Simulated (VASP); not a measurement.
Here is a VASP 6.6.1 calculation.

The input INCAR:

```
SYSTEM = WS2
PREC     = Accurate       ! precision mode
ENCUT    = 500            ! plane-wave cutoff, eV
EDIFF    = 1E-6           ! SCF threshold, eV
ISMEAR   = 0              ! smearing method
SIGMA    = 0.05           ! smearing width, eV
LREAL    = .FALSE.        ! projectors in reciprocal space
LASPH    = .TRUE.         ! aspherical terms in the spheres
NELM     = 200            ! most SCF steps
ALGO     = Normal         ! electronic algorithm
ISIF     = 2              ! what is computed and relaxed
LWAVE    = .FALSE.        ! write WAVECAR
LCHARG   = .TRUE.         ! write CHGCAR
ISPIN    = 2              ! spin polarisation
MAGMOM   = 0.05 0 0       ! initial moments
LORBIT   = 11             ! projections on sites
LMAXMIX  = 4              ! l up to which the mixer works
GGA      = RP             ! functional
LELF     = .TRUE.         ! ELF
LVHAR    = .TRUE.       
NBANDS   = 24             ! bands
GGA_COMPAT= .FALSE.
```

The input KPOINTS:

```
Automatic mesh
0
G
  8 8 8
  0 0 0
```

The input POSCAR:

```
WS2
1.0
    1.6054294003      0.9268950964      8.5672683480
   -1.6054294003      0.9268950964      8.5672683480
    0.0000000000     -1.8537901928      8.5672683480
W S
1 2
Direct
   -0.0006777664     -0.0006777664     -0.0006777664
    0.7271741480      0.7271741480      0.7271741480
    0.6048036184      0.6048036184      0.6048036184
```

Potentials or basis: VASP PAW PBE potentials, release 64 (W_sv, S).

Run with:

```bash
$ cat potpaw_PBE.64/W_sv/POTCAR potpaw_PBE.64/S/POTCAR > POTCAR
$ mpirun -np 1 vasp_std > vasp.out
```

Q: What does it give for the largest force?

A: 0.007 eV/Å.

Q: What does it give for the band gap on the k mesh?

A: 1.93 eV (least direct gap 2.18 eV).

Q: Predict the pressure.

A: -0.1 GPa.

Q: What does it give for the net moment?

A: 0.00 μB per cell.

Forces in eV/Å, atoms in the order of the input:
```
W    0.000  0.000  0.000
S    0.000  0.000 -0.007
S    0.000  0.000  0.007
```

Caveat: the PAW data sets were made with another functional, which shifts forces and pressure a little; spin-orbit coupling is left out, which moves the levels of the heavy elements. A k mesh can miss the band edges.

Cost: the RPBE single point behind this (3 atoms in its input) took 41 min of wall time on one MPI rank of virtual AMD Turin. The host was shared with other jobs, which can slow a run.
